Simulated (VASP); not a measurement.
# Si4C3 in VASP: further runs

Runs on Si4C3. Level: PBE. Tasks: single point.

All numbers are computed with VASP 6.6.1; they aren't measurements. Logs are shortened: lines on timing, memory, paths and dates and some standing lists are left out, and cuts for length are marked.

## (1) The cell of the first run

The typed cell holds 7 atoms: a = 4.425 Å, b = 4.425 Å, c = 4.425 Å, α = 90.03°, β = 90.03°, γ = 90.03°.

The cell was generated, and may not be a known phase.

## (2) Single point, PBE

Contents of INCAR:

```
SYSTEM = Si4C3
PREC     = Accurate       ! precision mode
ENCUT    = 600            ! plane-wave cutoff, eV
EDIFF    = 1E-6           ! SCF threshold, eV
ISMEAR   = 0              ! smearing method
SIGMA    = 0.2            ! smearing width, eV
LREAL    = .FALSE.        ! projectors in reciprocal space
LASPH    = .TRUE.         ! aspherical terms in the spheres
NELM     = 120            ! most SCF steps
ALGO     = Normal         ! electronic algorithm
ISIF     = 2              ! what is computed and relaxed
LWAVE    = .FALSE.        ! write WAVECAR
LCHARG   = .FALSE.        ! write CHGCAR
GGA      = PE             ! functional
NBANDS   = 23             ! bands
GGA_COMPAT= .FALSE.
```

Contents of KPOINTS:

```
regular mesh
0
G
  4 4 4
  0 0 0
```

Contents of POSCAR:

```
Si4C3
1.0
    3.1295529893      1.8068482608      2.5535775473
   -3.1295529893      1.8068482608      2.5535775473
    0.0000000000     -3.6136965217      2.5535775473
Si C
4 3
Direct
    0.5000000000      0.5000000000      0.5000000000
    0.5000000000      0.5000000000      0.0000000000
    0.0000000000      0.5000000000      0.5000000000
    0.5000000000      0.0000000000      0.5000000000
    0.0000000000      0.0000000000      0.5000000000
    0.5000000000      0.0000000000      0.0000000000
    0.0000000000      0.5000000000      0.0000000000
```

Potentials or basis: VASP PAW PBE potentials, release 64 (Si, C).

Launch:

```bash
$ cat potpaw_PBE.64/Si/POTCAR potpaw_PBE.64/C/POTCAR > POTCAR
$ mpirun -np 1 vasp_std > vasp.out
```

OUTCAR:

```text
SYSTEM = Si4C3
   PREC = Accurate
   ENCUT = 600
   EDIFF = 1E-6
   ISMEAR = 0
   LREAL = .FALSE.
   LASPH = .TRUE.
   NELM = 120
   ISIF = 2
   GGA = PE

 ion  position               nearest neighbor table
   1  0.500  0.500  0.500-   3 2.21   4 2.21   4 2.21   3 2.21   2 2.21   2 2.21
   2  0.500  0.500  0.000-   6 2.21   7 2.21   6 2.21   7 2.21   1 2.21   1 2.21   4 3.13   4 3.13
                             3 3.13   3 3.13   4 3.13   3 3.13   4 3.13   3 3.13
   3  0.000  0.500  0.500-   1 2.21   5 2.21   5 2.21   1 2.21   7 2.21   7 2.21   4 3.13   4 3.13
                             2 3.13   2 3.13   4 3.13   4 3.13   2 3.13   2 3.13
   4  0.500  0.000  0.500-   1 2.21   5 2.21   1 2.21   5 2.21   6 2.21   6 2.21   3 3.13   3 3.13
                             2 3.13   2 3.13   3 3.13   3 3.13   2 3.13   2 3.13
   5  0.000  0.000  0.500-   3 2.21   4 2.21   3 2.21   4 2.21
   6  0.500  0.000  0.000-   2 2.21   2 2.21   4 2.21   4 2.21
   7  0.000  0.500  0.000-   2 2.21   2 2.21   3 2.21   3 2.21

  LATTYP: Found a trigonal (rhomboedric) cell.
 ALAT       =     4.4248797544
 COS(alpha) =    -0.0004414290

  Lattice vectors:

 A1 = (   3.1295529893,   1.8068482608,   2.5535775473)
 A2 = (  -3.1295529893,   1.8068482608,   2.5535775473)
 A3 = (   0.0000000000,  -3.6136965217,   2.5535775473)

Analysis of symmetry for initial positions (statically):
=====================================================================
 Subroutine PRICEL returns:
 Original cell was already a primitive cell.

 Routine SETGRP: Setting up the symmetry group for a
 trigonal (rhombohedral) supercell.

 Subroutine GETGRP returns: Found 12 space group operations
 (whereof 12 operations were pure point group operations)
 out of a pool of 12 trial point group operations.

The static configuration has the point symmetry D_3d.

Analysis of symmetry for dynamics (positions and initial velocities):
=====================================================================
 Subroutine PRICEL returns:
 Original cell was already a primitive cell.

 Routine SETGRP: Setting up the symmetry group for a
 trigonal (rhombohedral) supercell.

 Subroutine GETGRP returns: Found 12 space group operations
 (whereof 12 operations were pure point group operations)
 out of a pool of 12 trial point group operations.

The dynamic configuration has the point symmetry D_3d.

 Subroutine INISYM returns: Found 12 space group operations
 (whereof 12 operations are pure point group operations),
 and found     1 'primitive' translations

----------------------------------------------------------------------------------------

                                     Primitive cell

  volume of cell :      86.6372

  direct lattice vectors                    reciprocal lattice vectors
     3.129552989  1.806848261  2.553577547     0.159767226  0.092241651  0.130535818
    -3.129552989  1.806848261  2.553577547    -0.159767226  0.092241651  0.130535818
     0.000000000 -3.613696522  2.553577547     0.000000000 -0.184483302  0.130535818

  length of vectors
     4.424879754  4.424879754  4.424879754     0.225994886  0.225994886  0.225994886

  position of ions in fractional coordinates (direct lattice)
     0.500000000  0.500000000  0.500000000
     0.500000000  0.500000000  0.000000000
     0.000000000  0.500000000  0.500000000
     0.500000000  0.000000000  0.500000000
     0.000000000  0.000000000  0.500000000
     0.500000000  0.000000000  0.000000000
     0.000000000  0.500000000  0.000000000

  ion indices of the primitive-cell ions
   primitive index   ion index
                 1           1
                 2           2
                 3           3
                 4           4
                 5           5
                 6           6
                 7           7

----------------------------------------------------------------------------------------

 KPOINTS: regular mesh

Automatic generation of k-mesh.
 Grid dimensions read from file:
 generate k-points for:    4    4    4

 Generating k-lattice:

  Cartesian coordinates                     Fractional coordinates (reciprocal lattice)
     0.039941807  0.023060413  0.032633954     0.250000000  0.000000000  0.000000000
    -0.039941807  0.023060413  0.032633954     0.000000000  0.250000000  0.000000000
     0.000000000 -0.046120825  0.032633954     0.000000000  0.000000000  0.250000000

  Length of vectors
     0.056498721  0.056498721  0.056498721

  Shift w.r.t. Gamma in fractional coordinates (k-lattice)
     0.000000000  0.000000000  0.000000000

 Subroutine IBZKPT returns following result:
 ===========================================

 Found     13 irreducible k-points:

 Following reciprocal coordinates:
            Coordinates               Weight
  0.000000  0.000000  0.000000      1.000000
  0.250000  0.000000  0.000000      6.000000
  0.500000  0.000000  0.000000      3.000000
  0.250000  0.250000  0.000000      6.000000
  0.500000  0.250000  0.000000     12.000000
 -0.250000  0.250000  0.000000      6.000000
  0.500000  0.500000  0.000000      3.000000
  0.250000  0.250000  0.250000      2.000000
  0.500000  0.250000  0.250000      6.000000
 -0.250000  0.250000  0.250000      6.000000
  0.500000  0.500000  0.250000      6.000000
 -0.250000  0.500000  0.250000      6.000000
  0.500000  0.500000  0.500000      1.000000
   k-points           NKPTS =     13   k-points in BZ     NKDIM =     13   number of bands    NBANDS=     23
   number of dos      NEDOS =    301   number of ions     NIONS =      7
   total plane-waves  NPLWV =  46656
   dimension x,y,z NGX =    36 NGY =   36 NGZ =   36
   dimension x,y,z NGXF=    72 NGYF=   72 NGZF=   72
   ions per type =               4   3
   NGX,Y,Z   is equivalent  to a cutoff of  13.53, 13.53, 13.53 a.u.
   NGXF,Y,Z  is equivalent  to a cutoff of  27.05, 27.05, 27.05 a.u.
 SYSTEM =  Si4C3
   PREC   = accura    normal or accurate (medium, high low for compatibility)
   ISTART =      0    job   : 0-new  1-cont  2-samecut
   ICHARG =      2    charge: 1-file 2-atom 10-const
   ISPIN  =      1    spin polarized calculation?
   LNONCOLLINEAR =      F non collinear calculations
   LSORBIT =      F    spin-orbit coupling
   LASPH  =      T    aspherical Exc in radial PAW
   ENCUT  =  600.0 eV  44.10 Ry    6.64 a.u.   8.84  8.84  8.84*2*pi/ulx,y,z
   NELM   =    120;   NELMIN=  2; NELMDL= -5     # of ELM steps
   EDIFF  = 0.1E-05   stopping-criterion for ELM
   LREAL  =      F    real-space projection
   EDIFFG = 0.1E-04   stopping-criterion for IOM
   NSW    =      0    number of steps for IOM
   IBRION =     -1    ionic relax: 0-MD 1-quasi-New 2-CG
   NFREE  =      0    steps in history (QN), initial steepest desc. (CG)
   ISIF   =      2    stress and relaxation
   ISYM   =      2    0-nonsym 1-usesym 2-fastsym
   POTIM  = 0.5000    time-step for ionic-motion
   TEBEG  =    0.0;   TEEND  =   0.0 temperature during run
   PSTRESS=    0.0 pullay stress
   NELECT =      28.0000    total number of electrons
   NUPDOWN=      -1.0000    fix difference up-down
   EMIN   =  10.00;   EMAX   =-10.00  energy-range for DOS
   EFERMI =   0.00;   METHOD = LEGACY
   ISMEAR =     0;   SIGMA  =   0.20  broadening in eV -4-tet -1-fermi 0-gaus
   EFERMI_NEDOS =   21; number of points for ismear=-14 and -15
   IALGO  =     38    algorithm
   IMIX   =      4    mixing-type and parameters
     AMIX     =   0.40;   BMIX     =  1.00
     AMIX_MAG =   1.60;   BMIX_MAG =  1.00
  volume/ion in A,a.u.               =      12.38        83.52
  Fermi-wavevector in a.u.,A,eV,Ry     =   1.123465  2.123040 17.172904  1.262173
  Thomas-Fermi vector in A             =   2.260131
   LORBIT       =      0    0 simple, 1 ext, 2 COOP (PROOUT), +10 PAW based schemes
   GGA     = PE    functional components
   LHFCALC =     F    Hartree Fock is set to
   AEXX    =    0.0000 exact exchange contribution
   IVDW    =     0    specifies the selected vdW correction
   LEPSILON=     F    determine dielectric tensor
   LRPA    =     F    only Hartree local field effects (RPA)
 non-spin polarized calculation
 Gauss-broadening in eV      SIGMA  =   0.20
  energy-cutoff  :      600.00
  volume of cell :       86.64
 maximum number of plane-waves:      2945
   NGX = 17   NGY = 17   NGZ = 17

 number of electron      28.0000000 magnetization

 Free energy of the ion-electron system (eV)
  ---------------------------------------------------
  ext. energy  EPLUGINS =         0.00000000
  ---------------------------------------------------
  free energy    TOTEN  =       -37.00408688 eV

  energy without entropy =      -36.96084366  energy(sigma->0) =      -36.98246527

 E-fermi :   7.3957     XC(G=0): -10.9009

 val. band max:        7.1570086981   @ k =   0.5000   0.2500   0.0000
 cond. band min:       7.4499672793   @ k =   0.2500   0.0000   0.0000
 fundamental gap:      0.2929585812
 Fermi energy:         7.3956959321

 k-point     1 :       0.0000    0.0000    0.0000
  band No.  band energies     occupation
      1      -7.5356      2.00000
      2      -2.6193      2.00000
      3      -2.6193      2.00000
      4      -0.4573      2.00000
      5       0.2695      2.00000
      6       0.2695      2.00000
[... 15 lines left out ...]
     22      12.2886      0.00000
     23      16.5380      0.00000

 k-point     2 :       0.2500    0.0000    0.0000
  band No.  band energies     occupation
      1      -7.1353      2.00000
      2      -3.9168      2.00000
      3      -2.3336      2.00000
      4      -1.0411      2.00000
      5       0.6095      2.00000
      6       0.6107      2.00000
[... 15 lines left out ...]
     22      13.5036      0.00000
     23      14.1224      0.00000
[... 258 lines left out ...]
     22      13.1681      0.00000
     23      13.6339      0.00000

 k-point    13 :       0.5000    0.5000    0.5000
  band No.  band energies     occupation
      1      -3.2328      2.00000
      2      -3.2328      2.00000
      3      -3.2292      2.00000
      4      -3.2011      2.00000
      5      -2.4821      2.00000
      6      -2.4821      2.00000
[... 15 lines left out ...]
     22      11.9479      0.00000
     23      11.9488      0.00000

------------------------ aborting loop because EDIFF is reached ----------------------------------------

  FORCE on cell =-STRESS in cart. coord.  units (eV):
  Direction    XX          YY          ZZ          XY          YZ          ZX
  --------------------------------------------------------------------------------------
  -------------------------------------------------------------------------------------
  Total       -0.0001711     -0.0001711      0.0441969      0.0000000     -0.0000000      0.0000000
  in kB       -0.0031633     -0.0031633      0.8173321      0.0000000     -0.0000000      0.0000000
  external PRESSURE =       0.2703352 kB  Pullay stress =       0.0000000 kB

 VOLUME and BASIS-vectors are now :
 -----------------------------------------------------------------------------
  energy-cutoff  :      600.00
  volume of cell :       86.64
      direct lattice vectors                 reciprocal lattice vectors
     3.129552989  1.806848261  2.553577547     0.159767226  0.092241651  0.130535818
    -3.129552989  1.806848261  2.553577547    -0.159767226  0.092241651  0.130535818
     0.000000000 -3.613696522  2.553577547     0.000000000 -0.184483302  0.130535818

 POSITION                                       TOTAL-FORCE (eV/Angst)
 -----------------------------------------------------------------------------------
      0.00000     -0.00000      3.83037         0.000000      0.000000      0.000000
      0.00000      1.80685      2.55358         0.000000      0.000000      0.000000
     -1.56478     -0.90342      2.55358         0.000000      0.000000     -0.000000
      1.56478     -0.90342      2.55358        -0.000000      0.000000     -0.000000
      0.00000     -1.80685      1.27679        -0.000000     -0.000000      0.000000
      1.56478      0.90342      1.27679         0.000000      0.000000      0.000000
     -1.56478      0.90342      1.27679        -0.000000     -0.000000     -0.000000
 -----------------------------------------------------------------------------------
    total drift:                                0.000000      0.000000     -0.000000

  FREE ENERGIE OF THE ION-ELECTRON SYSTEM (eV)
  ---------------------------------------------------
  free  energy   TOTEN  =       -37.0040868819 eV

  energy  without entropy=      -36.9608436632  energy(sigma->0) =      -36.98246527
```

Run time: 18 s. Hardware: 1 thread of Intel Xeon (Emerald Rapids), shared host; peak memory 0.21 GiB.

Results:

- Free energy: -37.0041 eV
- Pressure: 0.0 GPa
- Band gap on the k mesh: zero (bands 14 and 15 overlap by 2.11 eV)

Stress tensor (GPa, compression positive):
```
0.00 0.00 0.00
0.00 0.00 0.00
0.00 0.00 0.08
```

Levels at points of the mesh, in eV from the Fermi level:
```csv
k point,band 10,band 11,band 12,band 13,band 14,band 15,band 16,band 17,band 18,band 19
"(0.00, 0.00, 0.00)",-3.24,-2.96,-2.96,-1.24,-1.24,-1.23,1.41,1.41,1.42,3.19
"(0.50, 0.00, 0.00)",-4.51,-1.92,-1.60,-1.59,-0.73,0.36,0.37,0.74,2.55,3.31
"(0.50, 0.50, 0.00)",-4.42,-1.92,-1.13,-0.81,0.27,0.28,1.13,2.40,3.20,3.65
"(0.50, 0.50, 0.50)",-0.59,-0.59,0.87,0.87,0.88,1.56,1.56,1.88,1.88,3.56
```

[end of part 1 of 2]

The gap in the log of VASP goes by the Fermi energy; the results here count the filled bands.